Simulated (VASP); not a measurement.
# RaTe (Fm-3m) in VASP: further runs, part 2 of 3

VASP 6.6.1. Earlier steps stand in the parts before.

### 3 Single point, PBE

This run uses another cell than the first one, of 59.72 Å³/atom.

Input file INCAR:

```
PREC = Accurate ; ENCUT = 500
EDIFF = 1E-6 ; ISMEAR = 0
SIGMA = 0.05 ; LREAL = False
LASPH = True ; NELM = 120
ALGO = Normal ; ISIF = 2
LWAVE = False ; LCHARG = False
GGA = PE ; NBANDS = 15
GGA_COMPAT = False
```

Input file KPOINTS:

```
Automatic mesh
0
Gamma
  4 4 4
```

Input file POSCAR:

```
RaTe
1.0
    0.0000000000      3.9087613679      3.9087613679
    3.9087613679      0.0000000000      3.9087613679
    3.9087613679      3.9087613679      0.0000000000
Ra Te
1 1
Direct
    0.5000000000      0.5000000000      0.5000000000
    0.0000000000      0.0000000000      0.0000000000
```

Potentials or basis: VASP PAW PBE potentials, release 64 (Ra_sv, Te).

Run with:

```console
$ cat potpaw_PBE.64/Ra_sv/POTCAR potpaw_PBE.64/Te/POTCAR > POTCAR
$ mpirun -np 1 vasp_std > vasp.out
```

OUTCAR:

```text
PREC = Accurate
   ENCUT = 500
   EDIFF = 1E-6
   ISMEAR = 0
   LREAL = False
   LASPH = True
   NELM = 120
   ISIF = 2
   GGA = PE

 ion  position               nearest neighbor table
   1  0.500  0.500  0.500-
   2  0.000  0.000  0.000-

  LATTYP: Found a face centered cubic cell.
 ALAT       =     7.8175227358

  Lattice vectors:

 A1 = (   0.0000000000,   3.9087613679,   3.9087613679)
 A2 = (   3.9087613679,   0.0000000000,   3.9087613679)
 A3 = (   3.9087613679,   3.9087613679,   0.0000000000)

Analysis of symmetry for initial positions (statically):
=====================================================================
 Subroutine PRICEL returns:
 Original cell was already a primitive cell.

 Routine SETGRP: Setting up the symmetry group for a
 face centered cubic supercell.

 Subroutine GETGRP returns: Found 48 space group operations
 (whereof 48 operations were pure point group operations)
 out of a pool of 48 trial point group operations.

The static configuration has the point symmetry O_h .

Analysis of symmetry for dynamics (positions and initial velocities):
=====================================================================
 Subroutine PRICEL returns:
 Original cell was already a primitive cell.

 Routine SETGRP: Setting up the symmetry group for a
 face centered cubic supercell.

 Subroutine GETGRP returns: Found 48 space group operations
 (whereof 48 operations were pure point group operations)
 out of a pool of 48 trial point group operations.

The dynamic configuration has the point symmetry O_h .

 Subroutine INISYM returns: Found 48 space group operations
 (whereof 48 operations are pure point group operations),
 and found     1 'primitive' translations

----------------------------------------------------------------------------------------

                                     Primitive cell

[... 100 lines left out ...]
   AEXX    =    0.0000 exact exchange contribution
   IVDW    =     0    specifies the selected vdW correction
   LEPSILON=     F    determine dielectric tensor
   LRPA    =     F    only Hartree local field effects (RPA)
 non-spin polarized calculation
 Gauss-broadening in eV      SIGMA  =   0.05
  energy-cutoff  :      500.00
  volume of cell :      119.44
 maximum number of plane-waves:      3071
   NGX = 21   NGY = 21   NGZ = 21

 number of electron      15.9999998 magnetization

 Free energy of the ion-electron system (eV)
  ---------------------------------------------------
  ext. energy  EPLUGINS =         0.00000000
  ---------------------------------------------------
  free energy    TOTEN  =        -7.53269920 eV

  energy without entropy =       -7.53269920  energy(sigma->0) =       -7.53269920

 E-fermi :   1.6299     XC(G=0):  -7.2482

 val. band max:        1.3021919400   @ k =   0.0000   0.0000   0.0000
 cond. band min:       2.9387328898   @ k =   0.0000   0.0000   0.0000
 fundamental gap:      1.6365409498
 Fermi energy:         1.6298575930

 k-point     1 :       0.0000    0.0000    0.0000
  band No.  band energies     occupation
      1     -28.3039      2.00000
      2      -9.9186      2.00000
      3      -9.9186      2.00000
      4      -9.9186      2.00000
      5      -7.6570      2.00000
      6       1.3022      2.00000
      7       1.3022      2.00000
      8       1.3022      2.00000
      9       2.9387      0.00000
     10       4.5871      0.00000
     11       4.5871      0.00000
     12       4.5871      0.00000
     13       5.1085      0.00000
     14       5.1085      0.00000
[... 113 lines left out ...]
      2      -9.9853      2.00000
      3      -9.9846      2.00000
      4      -9.9846      2.00000
      5      -7.4633      2.00000
      6       0.4773      2.00000
      7       0.7387      2.00000
      8       0.7387      2.00000
      9       4.8485      0.00000
     10       4.8485      0.00000
     11       5.2162      0.00000
     12       5.9350      0.00000
     13       6.9252      0.00000
     14       7.8858      0.00000
     15       8.2802      0.00000

------------------------ aborting loop because EDIFF is reached ----------------------------------------

  FORCE on cell =-STRESS in cart. coord.  units (eV):
  Direction    XX          YY          ZZ          XY          YZ          ZX
  --------------------------------------------------------------------------------------
  -------------------------------------------------------------------------------------
  Total       -2.6590105     -2.6590105     -2.6590105      0.0000000     -0.0000000      0.0000000
  in kB      -35.6683626    -35.6683626    -35.6683626      0.0000000     -0.0000000      0.0000000
  external PRESSURE =     -35.6683626 kB  Pullay stress =       0.0000000 kB

 VOLUME and BASIS-vectors are now :
 -----------------------------------------------------------------------------
  energy-cutoff  :      500.00
  volume of cell :      119.44
      direct lattice vectors                 reciprocal lattice vectors
     0.000000000  3.908761368  3.908761368    -0.127917760  0.127917760  0.127917760
     3.908761368  0.000000000  3.908761368     0.127917760 -0.127917760  0.127917760
     3.908761368  3.908761368  0.000000000     0.127917760  0.127917760 -0.127917760

 POSITION                                       TOTAL-FORCE (eV/Angst)
 -----------------------------------------------------------------------------------
      3.90876      3.90876      3.90876         0.000000      0.000000      0.000000
      0.00000      0.00000      0.00000        -0.000000     -0.000000     -0.000000
 -----------------------------------------------------------------------------------
    total drift:                                0.000000     -0.000000      0.000000

  FREE ENERGIE OF THE ION-ELECTRON SYSTEM (eV)
  ---------------------------------------------------
  free  energy   TOTEN  =        -7.5326992033 eV

  energy  without entropy=       -7.5326992033  energy(sigma->0) =       -7.53269920
```

OSZICAR:

```text
N       E                     dE             d eps       ncg     rms          rms(c)
DAV:   1     0.965223367308E+02    0.96522E+02   -0.52139E+03   240   0.785E+02
DAV:   2     0.186900831813E+01   -0.94653E+02   -0.87522E+02   322   0.173E+02
DAV:   3    -0.756533720331E+01   -0.94343E+01   -0.93822E+01   338   0.585E+01
DAV:   4    -0.788563002767E+01   -0.32029E+00   -0.32015E+00   411   0.116E+01
DAV:   5    -0.788802545556E+01   -0.23954E-02   -0.23954E-02   340   0.980E-01    0.599E+00
DAV:   6    -0.753676358477E+01    0.35126E+00   -0.40550E-01   268   0.293E+00    0.417E+00
DAV:   7    -0.751973973837E+01    0.17024E-01   -0.31163E-01   303   0.229E+00    0.209E+00
DAV:   8    -0.753558865069E+01   -0.15849E-01   -0.64332E-02   282   0.124E+00    0.337E-01
DAV:   9    -0.753254056583E+01    0.30481E-02   -0.64534E-03   303   0.390E-01    0.195E-01
DAV:  10    -0.753331533703E+01   -0.77477E-03   -0.33210E-03   296   0.238E-01    0.165E-01
DAV:  11    -0.753269866937E+01    0.61667E-03   -0.11647E-03   275   0.126E-01    0.653E-02
DAV:  12    -0.753271720975E+01   -0.18540E-04   -0.10193E-04   289   0.426E-02    0.833E-02
DAV:  13    -0.753270547305E+01    0.11737E-04   -0.11410E-05   331   0.148E-02    0.358E-02
DAV:  14    -0.753269895423E+01    0.65188E-05   -0.30639E-05   268   0.206E-02    0.269E-02
DAV:  15    -0.753269920332E+01   -0.24909E-06   -0.36451E-06   303   0.870E-03
   1 F= -.75326992E+01 E0= -.75326992E+01  d E =-.295231E-21
```

Run time: 24 s. Hardware: 1 thread of Intel Xeon Platinum 8259CL at 2.50GHz (Skylake/Cascade Lake), shared host; peak memory 0.25 GiB.

Results:

```yaml
Free_energy: -7.5327 eV
Pressure: -3.6 GPa
Band_gap_on_the_k_mesh: 1.64 eV
```

Levels at points of the mesh, in eV from the valence-band top:
```
           k point  band 5  band 6  band 7  band 8  band 9  band 10  band 11  band 12
(0.00, 0.00, 0.00)   -8.96    0.00    0.00    0.00    1.64     3.28     3.28     3.28
(0.50, 0.00, 0.00)   -8.64   -1.55   -0.60   -0.60    3.83     4.46     4.85     4.85
(0.50, 0.50, 0.00)   -8.85   -0.72   -0.24   -0.24    2.16     3.20     4.54     4.94
```

Caveat: the cell stands under tension; spin-orbit coupling is left out, which moves the levels of the heavy elements.

### 4 Single point, PBE (45.36 Å³/atom)

This run uses another cell than the first one, of 45.36 Å³/atom.

Input file INCAR:

```
SYSTEM = RaTe
ALGO     = Normal         ! electronic algorithm
EDIFF    = 1E-6           ! SCF threshold, eV
ENCUT    = 500            ! plane-wave cutoff, eV
GGA      = PE             ! functional
GGA_COMPAT= .FALSE.      
ISIF     = 2              ! what is computed and relaxed
ISMEAR   = 0              ! smearing method
LASPH    = .TRUE.         ! aspherical terms in the spheres
LCHARG   = .FALSE.        ! write CHGCAR
LREAL    = .FALSE.        ! projectors in reciprocal space
LWAVE    = .FALSE.        ! write WAVECAR
NBANDS   = 15             ! bands
NELM     = 120            ! most SCF steps
PREC     = Accurate       ! precision mode
SIGMA    = 0.05           ! smearing width, eV
```

Input file KPOINTS:

```
k-points
0
G
  6 6 6
  0 0 0
```

Input file POSCAR:

```
RaTe
1.0
    0.0000000000      3.5664116638      3.5664116638
    3.5664116638      0.0000000000      3.5664116638
    3.5664116638      3.5664116638      0.0000000000
Ra Te
1 1
Direct
    0.5000000000      0.5000000000      0.5000000000
    0.0000000000      0.0000000000      0.0000000000
```

Potentials or basis: VASP PAW PBE potentials, release 64 (Ra_sv, Te).

Run with:

```console
$ cat potpaw_PBE.64/Ra_sv/POTCAR potpaw_PBE.64/Te/POTCAR > POTCAR
$ mpirun -np 1 vasp_std > vasp.out
```

OUTCAR:

```text
SYSTEM = RaTe
   EDIFF = 1E-6
   ENCUT = 500
   GGA = PE
   ISIF = 2
   ISMEAR = 0
   LASPH = .TRUE.
   LREAL = .FALSE.
   NELM = 120
   PREC = Accurate

 ion  position               nearest neighbor table
   1  0.500  0.500  0.500-   2 3.57   2 3.57   2 3.57   2 3.57   2 3.57   2 3.57
   2  0.000  0.000  0.000-   1 3.57   1 3.57   1 3.57   1 3.57   1 3.57   1 3.57

  LATTYP: Found a face centered cubic cell.
 ALAT       =     7.1328233276

  Lattice vectors:

 A1 = (   0.0000000000,   3.5664116638,   3.5664116638)
 A2 = (   3.5664116638,   0.0000000000,   3.5664116638)
 A3 = (   3.5664116638,   3.5664116638,   0.0000000000)

Analysis of symmetry for initial positions (statically):
=====================================================================
 Subroutine PRICEL returns:
 Original cell was already a primitive cell.

 Routine SETGRP: Setting up the symmetry group for a
 face centered cubic supercell.

 Subroutine GETGRP returns: Found 48 space group operations
 (whereof 48 operations were pure point group operations)
 out of a pool of 48 trial point group operations.

[... 167 lines left out ...]
      5      -6.5300      2.00000
      6       2.8629      2.00000
      7       2.8629      2.00000
      8       2.8629      2.00000
      9       5.3871      0.00000
     10       6.1754      0.00000
     11       6.1754      0.00000
     12       6.1754      0.00000
     13       6.9734      0.00000
     14       6.9734      0.00000
[... 257 lines left out ...]
      2      -7.8564      2.00000
      3      -7.8371      2.00000
      4      -7.7450      2.00000
      5      -6.0383      2.00000
      6       1.8748      2.00000
      7       2.1964      2.00000
      8       2.3951      2.00000
      9       5.6158      0.00000
     10       7.6279      0.00000
     11       7.6603      0.00000
     12       8.7228      0.00000
     13       9.6369      0.00000
     14       9.7211      0.00000
     15      10.6196      0.00000

------------------------ aborting loop because EDIFF is reached ----------------------------------------

  FORCE on cell =-STRESS in cart. coord.  units (eV):
  Direction    XX          YY          ZZ          XY          YZ          ZX
  --------------------------------------------------------------------------------------
  -------------------------------------------------------------------------------------
  Total        0.9572393      0.9572393      0.9572393     -0.0000000      0.0000000     -0.0000000
  in kB       16.9046697     16.9046697     16.9046697     -0.0000000      0.0000000     -0.0000000
  external PRESSURE =      16.9046697 kB  Pullay stress =       0.0000000 kB

 VOLUME and BASIS-vectors are now :
 -----------------------------------------------------------------------------
  energy-cutoff  :      500.00
  volume of cell :       90.72
      direct lattice vectors                 reciprocal lattice vectors
     0.000000000  3.566411664  3.566411664    -0.140196939  0.140196939  0.140196939
     3.566411664  0.000000000  3.566411664     0.140196939 -0.140196939  0.140196939
     3.566411664  3.566411664  0.000000000     0.140196939  0.140196939 -0.140196939

 POSITION                                       TOTAL-FORCE (eV/Angst)
 -----------------------------------------------------------------------------------
      3.56641      3.56641      3.56641        -0.000000     -0.000000     -0.000000
      0.00000      0.00000      0.00000         0.000000      0.000000      0.000000
 -----------------------------------------------------------------------------------
    total drift:                                0.000000     -0.000000      0.000000

  FREE ENERGIE OF THE ION-ELECTRON SYSTEM (eV)
  ---------------------------------------------------
  free  energy   TOTEN  =        -7.8304972374 eV

  energy  without entropy=       -7.8304972374  energy(sigma->0) =       -7.83049724
```

Run time: 37 s. Hardware: 1 thread of Intel Xeon Platinum 8259CL at 2.50GHz (Skylake/Cascade Lake), shared host; peak memory 0.25 GiB.

Results:

```yaml
Free_energy: -7.8305 eV
Pressure: 1.7 GPa
Band_gap_on_the_k_mesh: 1.79 eV (least direct gap 2.00 eV)
```

Caveat: spin-orbit coupling is left out, which moves the levels of the heavy elements. A k mesh can miss the band edges.

### 5 Single point, PBE (47.04 Å³/atom)

This run uses another cell than the first one, of 47.04 Å³/atom.

Input file INCAR:

```
  PREC = Accurate
  ENCUT = 500
  EDIFF = 1E-6
  ISMEAR = 0
  SIGMA = 0.05
  LREAL = F
  LASPH = T
  NELM = 120
  ALGO = Normal
  ISIF = 2
  LWAVE = F
  LCHARG = F
  GGA = PE
  NBANDS = 15
  GGA_COMPAT = F
```

Input file KPOINTS:

```
regular mesh
0
Gamma
  6 6 6
```

Input file POSCAR:

```
RaTe
1.0
    0.0000000000      3.6099087758      3.6099087758
    3.6099087758      0.0000000000      3.6099087758
    3.6099087758      3.6099087758      0.0000000000
Ra Te
1 1
Direct
    0.5000000000      0.5000000000      0.5000000000
    0.0000000000      0.0000000000      0.0000000000
```

Run with:

```console
$ cat potpaw_PBE.64/Ra_sv/POTCAR potpaw_PBE.64/Te/POTCAR > POTCAR
$ mpirun -np 1 vasp_std > vasp.out
```

Wall time 34 s (1 thread of Intel Xeon Platinum 8259CL at 2.50GHz (Skylake/Cascade Lake), shared host); peak memory 0.25 GiB.

The run converged. Its results:

```
Free energy            : -7.8537 eV
Pressure               : 0.5 GPa
Band gap on the k mesh : 1.86 eV (least direct gap 2.08 eV)
```

Levels at points of the mesh, in eV from the valence-band top:
```csv
k point,band 5,band 6,band 7,band 8,band 9,band 10,band 11,band 12
"(0.00, 0.00, 0.00)",-9.32,0.00,0.00,0.00,2.39,3.32,3.32,3.32
"(0.50, 0.00, 0.00)",-8.39,-2.06,-0.91,-0.91,4.21,5.10,5.52,5.52
"(0.50, 0.50, 0.00)",-9.13,-0.71,-0.22,-0.22,1.86,4.09,5.09,6.08
```

Caveat: spin-orbit coupling is left out, which moves the levels of the heavy elements. A k mesh can miss the band edges.

(Continued in part 3 of 3.)
